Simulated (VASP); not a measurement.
# Ca2Mg3C2 (C2/m) in VASP: single point with PBE

Aim: the single point of Ca2Mg3C2 with PBE.

Everything below comes from runs of VASP 6.6.1. Logs are shortened: lines on timing, memory, paths and dates and some standing lists are left out, and cuts for length are marked.

## (1) The cell of the first run

The structure is monoclinic, space group C2/m (No. 12). Conventional cell: a = 13.349 Å, b = 3.572 Å, c = 6.315 Å, α = 90.00°, β = 90.08°, γ = 90.00°. Within 3.7 Å of Ca (site symmetry m) lie 4 C at 2.57 to 2.69 Å and 6 Mg at 3.18 to 3.53 Å and 3 Ca at 3.57 to 3.64 Å. Within 4.1 Å of Mg (site symmetry m) lie 6 Mg at 3.11 to 3.57 Å and 4 Ca at 3.18 to 3.53 Å and 2 C at 3.28 Å. Mg (site symmetry 2/m) has 2 C at 2.55 Å and 4 Mg at 3.11 Å and 4 Ca at 3.38 Å within 3.4 Å. Within 1.7 Å of C (site symmetry m) lie 1 C at 1.31 Å.

The cell was generated, and may not be a known phase.

## (2) Single point, PBE

Input file INCAR:

```
SYSTEM = Ca2Mg3C2
ALGO = Normal ; EDIFF = 1E-6
ENCUT = 520 ; GGA = PE
ISIF = 2 ; ISMEAR = 0
LASPH = .True. ; LCHARG = .False.
LREAL = .False. ; LWAVE = .False.
NBANDS = 26 ; NELM = 60
PREC = Accurate ; SIGMA = 0.1
```

Input file KPOINTS:

```
k-points
0
Gamma
  10 10 6
  0 0 0
```

Input file POSCAR:

```
Ca2Mg3C2
1.0
    6.6742228226     -1.7858712185      0.0480916326
    6.6742228226      1.7858712185      0.0480916326
   -0.0546906176      0.0000000000      6.3149420609
Ca Mg C
2 3 2
Direct
    0.6224745540      0.6224745540      0.3739102015
    0.3775254460      0.3775254460      0.6260897985
    0.3208626868      0.3208626868      0.1368991948
    0.6791373132      0.6791373132      0.8631008052
    0.0000000000      0.0000000000      0.0000000000
    0.0153093682      0.0153093682      0.5982951313
    0.9846906318      0.9846906318      0.4017048687
```

Potentials or basis: VASP PAW PBE potentials, release 64 (Ca_sv, Mg, C).

Launch:

```
$ cat potpaw_PBE.64/Ca_sv/POTCAR potpaw_PBE.64/Mg/POTCAR potpaw_PBE.64/C/POTCAR > POTCAR
$ mpirun -np 1 vasp_std > vasp.out
```

OUTCAR:

```text
SYSTEM = Ca2Mg3C2
   EDIFF = 1E-6
   ENCUT = 520
   GGA = PE
   ISIF = 2
   ISMEAR = 0
   LASPH = .True.
   LREAL = .False.
   NELM = 60
   PREC = Accurate

 ion  position               nearest neighbor table
   1  0.622  0.622  0.374-   7 2.57   7 2.57   4 3.18   4 3.31   5 3.38   5 3.38
   2  0.378  0.378  0.626-   6 2.57   6 2.57   3 3.18   3 3.31   5 3.38   5 3.38
   3  0.321  0.321  0.137-   5 3.11   5 3.11   4 3.12   4 3.12   2 3.18   2 3.31
   4  0.679  0.679  0.863-   5 3.11   5 3.11   3 3.12   3 3.12   1 3.18   1 3.31
   5  0.000  0.000  0.000-   6 2.55   7 2.55   4 3.11   4 3.11   3 3.11   3 3.11   2 3.38   1 3.38
                             2 3.38   1 3.38
   6  0.015  0.015  0.598-   7 1.31   5 2.55   2 2.57   2 2.57
   7  0.985  0.985  0.402-   6 1.31   5 2.55   1 2.57   1 2.57

  LATTYP: Found a base centered monoclinic cell.
 ALAT       =    13.3487921687
 B/A-ratio  =     0.2675704582
 C/A-ratio  =     0.4730899096
 COS(beta)  =    -0.0014548396

  Lattice vectors:

 A1 = (   6.6742228226,  -1.7858712185,   0.0480916326)
 A2 = (   6.6742228226,   1.7858712185,   0.0480916326)
 A3 = (  -0.0546906176,   0.0000000000,   6.3149420609)

Analysis of symmetry for initial positions (statically):
=====================================================================
 Subroutine PRICEL returns:
 Original cell was already a primitive cell.

 Routine SETGRP: Setting up the symmetry group for a
 base centered monoclinic supercell.

 Subroutine GETGRP returns: Found  4 space group operations
 (whereof  4 operations were pure point group operations)
 out of a pool of  4 trial point group operations.

The static configuration has the point symmetry C_2h.

Analysis of symmetry for dynamics (positions and initial velocities):
=====================================================================
 Subroutine PRICEL returns:
 Original cell was already a primitive cell.

 Routine SETGRP: Setting up the symmetry group for a
 base centered monoclinic supercell.

 Subroutine GETGRP returns: Found  4 space group operations
 (whereof  4 operations were pure point group operations)
 out of a pool of  4 trial point group operations.

The dynamic configuration has the point symmetry C_2h.

 Subroutine INISYM returns: Found  4 space group operations
 (whereof  4 operations are pure point group operations),
 and found     1 'primitive' translations

----------------------------------------------------------------------------------------

                                     Primitive cell

  volume of cell :     150.5488

  direct lattice vectors                    reciprocal lattice vectors
     6.674222823 -1.785871219  0.048091633     0.074910415 -0.279975395  0.000648762
     6.674222823  1.785871219  0.048091633     0.074910415  0.279975395  0.000648762
    -0.054690618  0.000000000  6.314942061    -0.001140965  0.000000000  0.158344699

  length of vectors
     6.909189468  6.909189468  6.315178881     0.289824452  0.289824452  0.158348810

  position of ions in fractional coordinates (direct lattice)
     0.622474554  0.622474554  0.373910202
     0.377525446  0.377525446  0.626089798
     0.320862687  0.320862687  0.136899195
     0.679137313  0.679137313  0.863100805
     0.000000000  0.000000000  0.000000000
     0.015309368  0.015309368  0.598295131
     0.984690632  0.984690632  0.401704869

  ion indices of the primitive-cell ions
   primitive index   ion index
                 1           1
                 2           2
                 3           3
                 4           4
                 5           5
                 6           6
                 7           7

----------------------------------------------------------------------------------------

 KPOINTS: k-points

Automatic generation of k-mesh.
 Grid dimensions read from file:
 generate k-points for:   10   10    6

 Generating k-lattice:

  Cartesian coordinates                     Fractional coordinates (reciprocal lattice)
     0.007491041 -0.027997540  0.000064876     0.100000000  0.000000000 -0.000000000
     0.007491041  0.027997540  0.000064876     0.000000000  0.100000000 -0.000000000
    -0.000190161  0.000000000  0.026390783     0.000000000  0.000000000  0.166666667

  Length of vectors
     0.028982445  0.028982445  0.026391468

  Shift w.r.t. Gamma in fractional coordinates (k-lattice)
     0.000000000  0.000000000  0.000000000

 Subroutine IBZKPT returns following result:
 ===========================================

 Found    172 irreducible k-points:

 Following reciprocal coordinates:
            Coordinates               Weight
  0.000000  0.000000  0.000000      1.000000
  0.100000 -0.000000 -0.000000      4.000000
  0.200000 -0.000000 -0.000000      4.000000
  0.300000 -0.000000 -0.000000      4.000000
  0.400000 -0.000000  0.000000      4.000000
  0.500000 -0.000000 -0.000000      2.000000
[... 16 lines left out ...]
  0.300000  0.300000 -0.000000      2.000000
  0.400000  0.300000  0.000000      4.000000
 [... further k-points ...]
   k-points           NKPTS =    172   k-points in BZ     NKDIM =    172   number of bands    NBANDS=     26
   number of dos      NEDOS =    301   number of ions     NIONS =      7
   total plane-waves  NPLWV = 139968
   dimension x,y,z NGX =    54 NGY =   54 NGZ =   48
   dimension x,y,z NGXF=   108 NGYF=  108 NGZF=   96
   ions per type =               2   3   2
   NGX,Y,Z   is equivalent  to a cutoff of  12.99, 12.99, 12.64 a.u.
   NGXF,Y,Z  is equivalent  to a cutoff of  25.99, 25.99, 25.27 a.u.
 SYSTEM =  Ca2Mg3C2
   PREC   = accura    normal or accurate (medium, high low for compatibility)
   ISTART =      0    job   : 0-new  1-cont  2-samecut
   ICHARG =      2    charge: 1-file 2-atom 10-const
   ISPIN  =      1    spin polarized calculation?
   LNONCOLLINEAR =      F non collinear calculations
   LSORBIT =      F    spin-orbit coupling
   LASPH  =      T    aspherical Exc in radial PAW
   ENCUT  =  520.0 eV  38.22 Ry    6.18 a.u.  12.85 12.85 11.74*2*pi/ulx,y,z
   NELM   =     60;   NELMIN=  2; NELMDL= -5     # of ELM steps
   EDIFF  = 0.1E-05   stopping-criterion for ELM
   LREAL  =      F    real-space projection
   EDIFFG = 0.1E-04   stopping-criterion for IOM
   NSW    =      0    number of steps for IOM
   IBRION =     -1    ionic relax: 0-MD 1-quasi-New 2-CG
   NFREE  =      0    steps in history (QN), initial steepest desc. (CG)
   ISIF   =      2    stress and relaxation
   ISYM   =      2    0-nonsym 1-usesym 2-fastsym
   POTIM  = 0.5000    time-step for ionic-motion
   TEBEG  =    0.0;   TEEND  =   0.0 temperature during run
   PSTRESS=    0.0 pullay stress
   NELECT =      34.0000    total number of electrons
   NUPDOWN=      -1.0000    fix difference up-down
   EMIN   =  10.00;   EMAX   =-10.00  energy-range for DOS
   EFERMI =   0.00;   METHOD = LEGACY
   ISMEAR =     0;   SIGMA  =   0.10  broadening in eV -4-tet -1-fermi 0-gaus
   EFERMI_NEDOS =   21; number of points for ismear=-14 and -15
   IALGO  =     38    algorithm
   IMIX   =      4    mixing-type and parameters
     AMIX     =   0.40;   BMIX     =  1.00
     AMIX_MAG =   1.60;   BMIX_MAG =  1.00
  volume/ion in A,a.u.               =      21.51       145.14
  Fermi-wavevector in a.u.,A,eV,Ry     =   0.996955  1.883971 13.523081  0.993918
  Thomas-Fermi vector in A             =   2.129078
   LORBIT       =      0    0 simple, 1 ext, 2 COOP (PROOUT), +10 PAW based schemes
   GGA     = PE    functional components
   LHFCALC =     F    Hartree Fock is set to
   AEXX    =    0.0000 exact exchange contribution
   IVDW    =     0    specifies the selected vdW correction
   LEPSILON=     F    determine dielectric tensor
   LRPA    =     F    only Hartree local field effects (RPA)
 non-spin polarized calculation
 Gauss-broadening in eV      SIGMA  =   0.10
  energy-cutoff  :      520.00
  volume of cell :      150.55
 maximum number of plane-waves:      4083
 NGX is ok and might be reduce to    54

 number of electron      34.0000001 magnetization

 Free energy of the ion-electron system (eV)
  ---------------------------------------------------
  ext. energy  EPLUGINS =         0.00000000
  ---------------------------------------------------
  free energy    TOTEN  =       -25.72696428 eV

  energy without entropy =      -25.71440768  energy(sigma->0) =      -25.72068598

 E-fermi :   2.9262     XC(G=0):  -8.7811

 val. band max:        2.9169459040   @ k =  -0.2000   0.1000   0.3333
 cond. band min:       2.9299489825   @ k =  -0.4000   0.2000   0.3333
 fundamental gap:      0.0130030785
 Fermi energy:         2.9262213145

 k-point     1 :       0.0000    0.0000    0.0000
  band No.  band energies     occupation
      1     -38.1496      2.00000
      2     -38.1401      2.00000
      3     -19.2928      2.00000
      4     -19.2127      2.00000
      5     -19.2110      2.00000
      6     -19.1316      2.00000
[... 18 lines left out ...]
     25       6.9280      0.00000
     26       6.9467      0.00000

 k-point     2 :       0.1000   -0.0000   -0.0000
  band No.  band energies     occupation
      1     -38.1479      2.00000
      2     -38.1386      2.00000
      3     -19.2875      2.00000
      4     -19.2116      2.00000
      5     -19.2069      2.00000
      6     -19.1458      2.00000
[... 18 lines left out ...]
     25       6.8077      0.00000
     26       6.9690      0.00000

 k-point     3 :       0.2000   -0.0000   -0.0000
  band No.  band energies     occupation
      1     -38.1434      2.00000
      2     -38.1347      2.00000
      3     -19.2770      2.00000
      4     -19.2075      2.00000
      5     -19.2029      2.00000
      6     -19.1965      2.00000
[... 572 lines left out ...]
 k-point    23 :       0.3000    0.3000   -0.0000
  band No.  band energies     occupation
      1     -38.1484      2.00000
      2     -38.1413      2.00000
      3     -19.2896      2.00000
      4     -19.2211      2.00000
      5     -19.1953      2.00000
      6     -19.1425      2.00000
[... 18 lines left out ...]
     25       6.8314      0.00000
     26       6.9981      0.00000

 k-point    24 :       0.4000    0.3000    0.0000
  band No.  band energies     occupation
      1     -38.1464      2.00000
      2     -38.1400      2.00000
      3     -19.2846      2.00000
      4     -19.2194      2.00000
      5     -19.1910      2.00000
      6     -19.1495      2.00000
[... 18 lines left out ...]
     25       6.5714      0.00000
     26       7.0200      0.00000

 [... further k-points ...]

------------------------ aborting loop because EDIFF is reached ----------------------------------------

  FORCE on cell =-STRESS in cart. coord.  units (eV):
  Direction    XX          YY          ZZ          XY          YZ          ZX
  --------------------------------------------------------------------------------------
  -------------------------------------------------------------------------------------
  Total        0.0812271      0.0607208      0.0773294      0.0000000      0.0000000      0.0068321
  in kB        0.8644384      0.6462055      0.8229584      0.0000000      0.0000000      0.0727086
  external PRESSURE =       0.7778674 kB  Pullay stress =       0.0000000 kB

 VOLUME and BASIS-vectors are now :
 -----------------------------------------------------------------------------
  energy-cutoff  :      520.00
  volume of cell :      150.55
      direct lattice vectors                 reciprocal lattice vectors
     6.674222823 -1.785871219  0.048091633     0.074910415 -0.279975395  0.000648762
     6.674222823  1.785871219  0.048091633     0.074910415  0.279975395  0.000648762
    -0.054690618  0.000000000  6.314942061    -0.001140965  0.000000000  0.158344699

 POSITION                                       TOTAL-FORCE (eV/Angst)
 -----------------------------------------------------------------------------------
      8.28862      0.00000      2.42109         0.025487     -0.000000     -0.011984
      5.00514      0.00000      3.99003        -0.025487     -0.000000      0.011984
      4.27553      0.00000      0.89537         0.003570     -0.000000     -0.004906
      9.01822      0.00000      5.51575        -0.003570     -0.000000      0.004906
      0.00000      0.00000      0.00000         0.000000      0.000000      0.000000
      0.17164      0.00000      3.77967         0.033375     -0.000000      0.091668
     13.12212      0.00000      2.63145        -0.033375     -0.000000     -0.091668
 -----------------------------------------------------------------------------------
    total drift:                                0.000000     -0.000000     -0.000000

  FREE ENERGIE OF THE ION-ELECTRON SYSTEM (eV)
  ---------------------------------------------------
  free  energy   TOTEN  =       -25.7269642814 eV

  energy  without entropy=      -25.7144076790  energy(sigma->0) =      -25.72068598
```

Wall time 30 min (1 thread of Oxide Virtual Turin-like, shared host); peak memory 0.81 GiB.

What came out:

- Free energy: -25.7270 eV
- Pressure: 0.1 GPa
- Largest force: 0.098 eV/Å
- Band gap on the k mesh: zero (bands 17 and 18 overlap by 0.88 eV)

Forces in eV/Å, atoms in the order of the input:
```
Ca   0.025  0.000 -0.012
Ca  -0.025  0.000  0.012
Mg   0.004  0.000 -0.005
Mg  -0.004  0.000  0.005
Mg   0.000  0.000  0.000
C    0.033  0.000  0.092
C   -0.033  0.000 -0.092
```

Levels at points of the mesh, in eV from the Fermi level:
```tsv
k point	band 14	band 15	band 16	band 17	band 18	band 19	band 20	band 21
(0.00, 0.00, 0.00)	-3.28	-1.54	-1.36	-0.55	0.24	0.68	2.23	2.31
(0.50, 0.00, 0.00)	-2.04	-1.87	-0.67	-0.44	-0.23	1.07	1.20	1.26
(0.50, 0.50, 0.00)	-3.55	-1.42	-1.08	-0.33	0.90	1.22	1.46	2.43
(0.00, 0.00, 0.50)	-3.55	-1.87	-1.79	-1.28	1.24	1.50	2.14	2.27
(0.50, 0.00, 0.50)	-2.29	-1.64	-1.27	-0.33	0.07	0.42	0.58	1.70
(0.50, 0.50, 0.50)	-3.54	-2.56	-1.72	0.47	0.63	1.57	1.95	2.23
```
